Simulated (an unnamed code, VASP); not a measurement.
## Si3Ru4 in VASP and in the unnamed code

```xyz
7
Lattice="4.2467 0.0000 0.0000 -2.1233 3.6777 0.0000 0.0000 0.0000 7.5093" Properties=species:S:1:pos:R:3 pbc="T T T"
Si    0.0000    2.4518    0.0000
Si    2.1233    1.2259    0.0000
Si    0.0000    0.0000    3.7547
Ru    0.0000    2.4518    5.0321
Ru    0.0000    2.4518    2.4772
Ru    2.1233    1.2259    2.4772
Ru    2.1233    1.2259    5.0321
```

Alike in both runs: functional PBE; k mesh 4 × 4 × 3; occupations gaussian, width 0.2 eV; no spin polarisation.

The unnamed code relaxed the structure, and its values are those at the end. VASP's run is a single point on that final structure, the one shown.

```csv
,VASP,unnamed code
version,VASP 6.6.1,unnamed code
potentials or method,"VASP PAW PBE potentials, release 64 (Si, Ru_pv), cutoff 500 eV","scalar-relativistic, plane waves, PAW"
valence electrons in the cell,68,76
```

```csv
,VASP,unnamed code,unnamed code less VASP
gap on the k mesh at the Fermi level (eV),none,none,-
pressure (GPa),0.1,0.0,-0.06
```

A gap of «none» marks a metal or a gap that the smearing closes. VASP's potentials hold 68 valence electrons a cell and the unnamed code's 76, so a difference there can come from the potentials and not from the codes.

The k mesh is coarse, so the values compare programs but aren't converged.

Time and hardware:

- unnamed code: 17 s of wall time on 1 thread of an Intel Xeon Gold 6455B (Sapphire Rapids), started by `dft run input.yaml --threads 1 --pin off --max-ram 2560MiB --backend cpu --events-out ev --progress --plain --runs-dir out`.

Each run was timed once on a host shared with other jobs, which can slow it. The unnamed code's time covers its whole relaxation, of 12 steps. The unnamed code was a development build.
